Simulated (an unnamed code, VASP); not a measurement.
BN: VASP beside the unnamed code

```
B N
1.0
     2.50818    0.00000    0.00000
    -1.25409    2.17215    0.00000
     0.00000    0.00000   28.00000
B N
1 1
Direct
  0.33333 0.66667 0.50000
  0.66667 0.33333 0.50000
```

Alike in both runs: functional PBE; dispersion D3(BJ); k mesh 12 × 12 × 1; occupations gaussian, width 0.02 eV; no spin polarisation.

The unnamed code relaxed the structure, and its values are those at the end. VASP's run is a single point on that final structure, the one shown.

|  | VASP | unnamed code |
| --- | --- | --- |
| version | VASP 6.6.1 | unnamed code |
| potentials or method | VASP PAW PBE potentials, release 64 (B, N), cutoff 520 eV | scalar-relativistic, plane waves, PAW |
| valence electrons in the cell | 8 | 8 |

```csv
,VASP,unnamed code,unnamed code less VASP
gap on the k mesh at the Fermi level (eV),4.67,4.67,-0.001
least direct gap on the mesh (eV),4.67,4.67,-0.001
```

Cost of the runs:

- unnamed code: 8.4 s of wall time on 1 thread of an Arm Neoverse V1, started by `dft run input.yaml --threads 1 --pin off --max-ram 3072MiB --backend cpu --events-out ev --progress --plain --runs-dir out`.

Each run was timed once on a shared host, so it is rough. The unnamed code's time covers its whole relaxation, of 2 steps. The unnamed code was a development build. These times show the scale of the cost.
